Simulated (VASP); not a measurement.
# ZnCd3O4 (P-43m) in VASP: further runs

ZnCd3O4 is run at these levels: PBE; tasks: single point, relaxation of cell and atoms.

All numbers are computed with VASP 6.6.1; they aren't measurements. Logs are shortened: lines on timing, memory, paths and dates and some standing lists are left out, and cuts for length are marked.

## Step 1: The cell of the first run

The structure is cubic, space group P-43m (No. 215). Conventional cell: a = 4.999 Å, b = 4.999 Å, c = 4.999 Å, α = 90.00°, β = 90.00°, γ = 90.00°. Within 2.7 Å of Zn (site symmetry -43m) lie 4 O at 2.01 Å. Within 2.9 Å of Cd (site symmetry -42m) lie 4 O at 2.22 Å. O (site symmetry 3m) has 1 Zn at 2.01 Å and 3 Cd at 2.22 Å within 2.7 Å.

## Step 2: Single point, PBE

INCAR reads:

```
PREC = Accurate
ENCUT = 520
EDIFF = 1E-7
ISMEAR = 0
SIGMA = 0.1
LREAL = False
LASPH = True
NELM = 100
ALGO = Normal
ISIF = 2
LWAVE = False
LCHARG = False
GGA = PE
NBANDS = 46
```

KPOINTS reads:

```
Automatic mesh
0
Gamma
  8 8 8
```

POSCAR reads:

```
ZnCd3O4
1.0
    4.9987277107      0.0000000000      0.0000000000
    0.0000000000      4.9987277107      0.0000000000
    0.0000000000      0.0000000000      4.9987277107
Zn Cd O
1 3 4
Direct
    0.0000000000      0.0000000000      0.0000000000
    0.0000000000      0.5000000000      0.5000000000
    0.5000000000      0.0000000000      0.5000000000
    0.5000000000      0.5000000000      0.0000000000
    0.7678237100      0.7678237100      0.2321762900
    0.7678237100      0.2321762900      0.7678237100
    0.2321762900      0.7678237100      0.7678237100
    0.2321762900      0.2321762900      0.2321762900
```

Potentials or basis: VASP PAW PBE potentials, release 64 (Zn, Cd, O).

Command:

```
cat potpaw_PBE.64/Zn/POTCAR potpaw_PBE.64/Cd/POTCAR potpaw_PBE.64/O/POTCAR > POTCAR
mpirun -np 1 vasp_std > vasp.out
```

OUTCAR:

```text
PREC = Accurate
   ENCUT = 520
   EDIFF = 1E-7
   ISMEAR = 0
   LREAL = False
   LASPH = True
   NELM = 100
   ISIF = 2
   GGA = PE

 ion  position               nearest neighbor table
   1  0.000  0.000  0.000-   5 2.01   6 2.01   7 2.01   8 2.01
   2  0.000  0.500  0.500-   5 2.22   6 2.22   7 2.22   8 2.22   3 3.53   4 3.53   4 3.53   3 3.53
                             3 3.53   4 3.53   4 3.53   3 3.53
   3  0.500  0.000  0.500-   5 2.22   6 2.22   7 2.22   8 2.22   2 3.53   4 3.53   4 3.53   2 3.53
                             4 3.53   4 3.53   2 3.53   2 3.53
   4  0.500  0.500  0.000-   5 2.22   6 2.22   7 2.22   8 2.22   2 3.53   3 3.53   2 3.53   3 3.53
                             3 3.53   3 3.53   2 3.53   2 3.53
   5  0.768  0.768  0.232-   1 2.01   2 2.22   3 2.22   4 2.22
   6  0.768  0.232  0.768-   1 2.01   2 2.22   3 2.22   4 2.22
   7  0.232  0.768  0.768-   1 2.01   2 2.22   3 2.22   4 2.22
   8  0.232  0.232  0.232-   1 2.01   2 2.22   3 2.22   4 2.22

  LATTYP: Found a simple cubic cell.
 ALAT       =     4.9987277107

  Lattice vectors:

 A1 = (   4.9987277107,   0.0000000000,   0.0000000000)
 A2 = (   0.0000000000,   4.9987277107,   0.0000000000)
 A3 = (   0.0000000000,   0.0000000000,   4.9987277107)

Analysis of symmetry for initial positions (statically):
=====================================================================
 Subroutine PRICEL returns:
 Original cell was already a primitive cell.

 Routine SETGRP: Setting up the symmetry group for a
 simple cubic supercell.

 Subroutine GETGRP returns: Found 24 space group operations
 (whereof 24 operations were pure point group operations)
 out of a pool of 48 trial point group operations.

The static configuration has the point symmetry T_d .

Analysis of symmetry for dynamics (positions and initial velocities):
=====================================================================
 Subroutine PRICEL returns:
 Original cell was already a primitive cell.

 Routine SETGRP: Setting up the symmetry group for a
 simple cubic supercell.

 Subroutine GETGRP returns: Found 24 space group operations
 (whereof 24 operations were pure point group operations)
 out of a pool of 48 trial point group operations.

The dynamic configuration has the point symmetry T_d .

 Subroutine INISYM returns: Found 24 space group operations
 (whereof 24 operations are pure point group operations),
 and found     1 'primitive' translations

----------------------------------------------------------------------------------------

                                     Primitive cell

  volume of cell :     124.9046

  direct lattice vectors                    reciprocal lattice vectors
     4.998727711  0.000000000  0.000000000     0.200050905  0.000000000  0.000000000
     0.000000000  4.998727711  0.000000000     0.000000000  0.200050905  0.000000000
     0.000000000  0.000000000  4.998727711     0.000000000  0.000000000  0.200050905

  length of vectors
     4.998727711  4.998727711  4.998727711     0.200050905  0.200050905  0.200050905

  position of ions in fractional coordinates (direct lattice)
     0.000000000  0.000000000  0.000000000
     0.000000000  0.500000000  0.500000000
     0.500000000  0.000000000  0.500000000
     0.500000000  0.500000000  0.000000000
     0.767823710  0.767823710  0.232176290
     0.767823710  0.232176290  0.767823710
     0.232176290  0.767823710  0.767823710
     0.232176290  0.232176290  0.232176290

  ion indices of the primitive-cell ions
   primitive index   ion index
                 1           1
                 2           2
                 3           3
                 4           4
                 5           5
                 6           6
                 7           7
                 8           8

----------------------------------------------------------------------------------------

 KPOINTS: Automatic mesh

Automatic generation of k-mesh.
 Grid dimensions read from file:
 generate k-points for:    8    8    8

 Generating k-lattice:

  Cartesian coordinates                     Fractional coordinates (reciprocal lattice)
     0.025006363  0.000000000  0.000000000     0.125000000  0.000000000  0.000000000
     0.000000000  0.025006363  0.000000000     0.000000000  0.125000000  0.000000000
     0.000000000  0.000000000  0.025006363     0.000000000  0.000000000  0.125000000

  Length of vectors
     0.025006363  0.025006363  0.025006363

  Shift w.r.t. Gamma in fractional coordinates (k-lattice)
     0.000000000  0.000000000  0.000000000

 Subroutine IBZKPT returns following result:
 ===========================================

 Found     35 irreducible k-points:

 Following reciprocal coordinates:
            Coordinates               Weight
  0.000000  0.000000  0.000000      1.000000
  0.125000  0.000000  0.000000      6.000000
  0.250000  0.000000  0.000000      6.000000
  0.375000  0.000000  0.000000      6.000000
  0.500000  0.000000  0.000000      3.000000
  0.125000  0.125000  0.000000     12.000000
[... 16 lines left out ...]
  0.375000  0.375000  0.125000     24.000000
  0.500000  0.375000  0.125000     24.000000
 [... further k-points ...]
   k-points           NKPTS =     35   k-points in BZ     NKDIM =     35   number of bands    NBANDS=     46
   number of dos      NEDOS =    301   number of ions     NIONS =      8
   total plane-waves  NPLWV =  64000
   dimension x,y,z NGX =    40 NGY =   40 NGZ =   40
   dimension x,y,z NGXF=    80 NGYF=   80 NGZF=   80
   ions per type =               1   3   4
   NGX,Y,Z   is equivalent  to a cutoff of  13.30, 13.30, 13.30 a.u.
   NGXF,Y,Z  is equivalent  to a cutoff of  26.61, 26.61, 26.61 a.u.
 SYSTEM =  unknown system
   PREC   = accura    normal or accurate (medium, high low for compatibility)
   ISTART =      0    job   : 0-new  1-cont  2-samecut
   ICHARG =      2    charge: 1-file 2-atom 10-const
   ISPIN  =      1    spin polarized calculation?
   LNONCOLLINEAR =      F non collinear calculations
   LSORBIT =      F    spin-orbit coupling
   LASPH  =      T    aspherical Exc in radial PAW
   ENCUT  =  520.0 eV  38.22 Ry    6.18 a.u.   9.29  9.29  9.29*2*pi/ulx,y,z
   NELM   =    100;   NELMIN=  2; NELMDL= -5     # of ELM steps
   EDIFF  = 0.1E-06   stopping-criterion for ELM
   LREAL  =      F    real-space projection
   EDIFFG = 0.1E-05   stopping-criterion for IOM
   NSW    =      0    number of steps for IOM
   IBRION =     -1    ionic relax: 0-MD 1-quasi-New 2-CG
   NFREE  =      0    steps in history (QN), initial steepest desc. (CG)
   ISIF   =      2    stress and relaxation
   ISYM   =      2    0-nonsym 1-usesym 2-fastsym
   POTIM  = 0.5000    time-step for ionic-motion
   TEBEG  =    0.0;   TEEND  =   0.0 temperature during run
   PSTRESS=    0.0 pullay stress
   NELECT =      72.0000    total number of electrons
   NUPDOWN=      -1.0000    fix difference up-down
   EMIN   =  10.00;   EMAX   =-10.00  energy-range for DOS
   EFERMI =   0.00;   METHOD = LEGACY
   ISMEAR =     0;   SIGMA  =   0.10  broadening in eV -4-tet -1-fermi 0-gaus
   EFERMI_NEDOS =   21; number of points for ismear=-14 and -15
   IALGO  =     38    algorithm
   IMIX   =      4    mixing-type and parameters
     AMIX     =   0.40;   BMIX     =  1.00
     AMIX_MAG =   1.60;   BMIX_MAG =  1.00
  volume/ion in A,a.u.               =      15.61       105.36
  Fermi-wavevector in a.u.,A,eV,Ry     =   1.362468  2.574690 25.256739  1.856318
  Thomas-Fermi vector in A             =   2.488955
   LORBIT       =      0    0 simple, 1 ext, 2 COOP (PROOUT), +10 PAW based schemes
   GGA     = PE    functional components
   LHFCALC =     F    Hartree Fock is set to
   AEXX    =    0.0000 exact exchange contribution
   IVDW    =     0    specifies the selected vdW correction
   LEPSILON=     F    determine dielectric tensor
   LRPA    =     F    only Hartree local field effects (RPA)
 non-spin polarized calculation
 Gauss-broadening in eV      SIGMA  =   0.10
  energy-cutoff  :      520.00
  volume of cell :      124.90
 maximum number of plane-waves:      3407
 NGX is ok and might be reduce to    40

 number of electron      72.0000072 magnetization

 Free energy of the ion-electron system (eV)
  ---------------------------------------------------
  ext. energy  EPLUGINS =         0.00000000
  ---------------------------------------------------
  free energy    TOTEN  =       -31.89758895 eV

  energy without entropy =      -31.89695568  energy(sigma->0) =      -31.89727232

 E-fermi :   0.4292     XC(G=0): -10.1945

 val. band max:        0.3306190573   @ k =   0.0000   0.0000   0.0000
 cond. band min:       0.8948731703   @ k =   0.1250   0.0000   0.0000
 fundamental gap:      0.5642541130
 Fermi energy:         0.4292207315

 k-point     1 :       0.0000    0.0000    0.0000
  band No.  band energies     occupation
      1     -16.5970      2.00000
      2     -16.1340      2.00000
      3     -16.1340      2.00000
      4     -16.1340      2.00000
      5      -6.6527      2.00000
      6      -6.5621      2.00000
[... 38 lines left out ...]
     45      11.2730      0.00000
     46      11.2730      0.00000

 k-point     2 :       0.1250    0.0000    0.0000
  band No.  band energies     occupation
      1     -16.5801      2.00000
      2     -16.1495      2.00000
      3     -16.1339      2.00000
      4     -16.1339      2.00000
      5      -6.6589      2.00000
      6      -6.5455      2.00000
[... 38 lines left out ...]
     45      11.0314      0.00000
     46      11.2090      0.00000

 k-point     3 :       0.2500    0.0000    0.0000
  band No.  band energies     occupation
      1     -16.5333      2.00000
      2     -16.1937      2.00000
      3     -16.1343      2.00000
      4     -16.1343      2.00000
      5      -6.6743      2.00000
      6      -6.4972      2.00000
[... 38 lines left out ...]
     45      10.7024      0.00000
     46      11.2261      0.00000

 k-point     4 :       0.3750    0.0000    0.0000
  band No.  band energies     occupation
      1     -16.4680      2.00000
      2     -16.2564      2.00000
      3     -16.1346      2.00000
      4     -16.1346      2.00000
      5      -6.6883      2.00000
      6      -6.5387      2.00000
[... 920 lines left out ...]
     45       9.6200      0.00000
     46       9.7538      0.00000

 k-point    23 :       0.3750    0.3750    0.1250
  band No.  band energies     occupation
      1     -16.3749      2.00000
      2     -16.2278      2.00000
      3     -16.2078      2.00000
      4     -16.1729      2.00000
      5      -6.5037      2.00000
      6      -6.4696      2.00000
[... 38 lines left out ...]
     45       9.6440      0.00000
     46      10.1739      0.00000

 k-point    24 :       0.5000    0.3750    0.1250
  band No.  band energies     occupation
      1     -16.3504      2.00000
      2     -16.2436      2.00000
      3     -16.2033      2.00000
      4     -16.1845      2.00000
      5      -6.4700      2.00000
      6      -6.4492      2.00000
[... 38 lines left out ...]
     45       9.6553      0.00000
     46      10.0080      0.00000

 [... further k-points ...]
[... 5 lines left out ...]
  --------------------------------------------------------------------------------------
  -------------------------------------------------------------------------------------
  Total        0.8564677      0.8564677      0.8564677     -0.0000000      0.0000000     -0.0000000
  in kB       10.9860889     10.9860889     10.9860889     -0.0000000      0.0000000     -0.0000000
  external PRESSURE =      10.9860889 kB  Pullay stress =       0.0000000 kB

 VOLUME and BASIS-vectors are now :
 -----------------------------------------------------------------------------
  energy-cutoff  :      520.00
  volume of cell :      124.90
      direct lattice vectors                 reciprocal lattice vectors
     4.998727711  0.000000000  0.000000000     0.200050905  0.000000000  0.000000000
     0.000000000  4.998727711  0.000000000     0.000000000  0.200050905  0.000000000
     0.000000000  0.000000000  4.998727711     0.000000000  0.000000000  0.200050905

 POSITION                                       TOTAL-FORCE (eV/Angst)
 -----------------------------------------------------------------------------------
      0.00000      0.00000      0.00000         0.000000      0.000000     -0.000000
      0.00000      2.49936      2.49936        -0.000000      0.000000     -0.000000
      2.49936      0.00000      2.49936        -0.000000      0.000000     -0.000000
      2.49936      2.49936      0.00000         0.000000      0.000000     -0.000000
      3.83814      3.83814      1.16059         0.017445      0.017445     -0.017445
      3.83814      1.16059      3.83814         0.017445     -0.017445      0.017445
      1.16059      3.83814      3.83814        -0.017445      0.017445      0.017445
      1.16059      1.16059      1.16059        -0.017445     -0.017445     -0.017445
 -----------------------------------------------------------------------------------
    total drift:                                0.000000      0.000000      0.000000

  FREE ENERGIE OF THE ION-ELECTRON SYSTEM (eV)
  ---------------------------------------------------
  free  energy   TOTEN  =       -31.8975889542 eV

  energy  without entropy=      -31.8969556769  energy(sigma->0) =      -31.89727232
```

Wall time 2.2 min (1 thread of Intel Xeon 6975P-C (Granite Rapids), shared host); peak memory 0.34 GiB.

Results:

| Item | Value |
| --- | --- |
| Free energy | -31.8976 eV |
| Pressure | 1.1 GPa |
| Largest force | 0.030 eV/Å |
| Band gap on the k mesh | zero (filled and empty bands touch) |

Forces in eV/Å, atoms in the order of the input:
```
Zn   0.000  0.000  0.000
Cd   0.000  0.000  0.000
Cd   0.000  0.000  0.000
Cd   0.000  0.000  0.000
O    0.017  0.017 -0.017
O    0.017 -0.017  0.017
O   -0.017  0.017  0.017
O   -0.017 -0.017 -0.017
```

Caveat: semilocal functionals underestimate gaps, and a narrow one can read as zero.

(Continued in part 2 of 2.)

The gap in the log of VASP goes by the Fermi energy; the results here count the filled bands.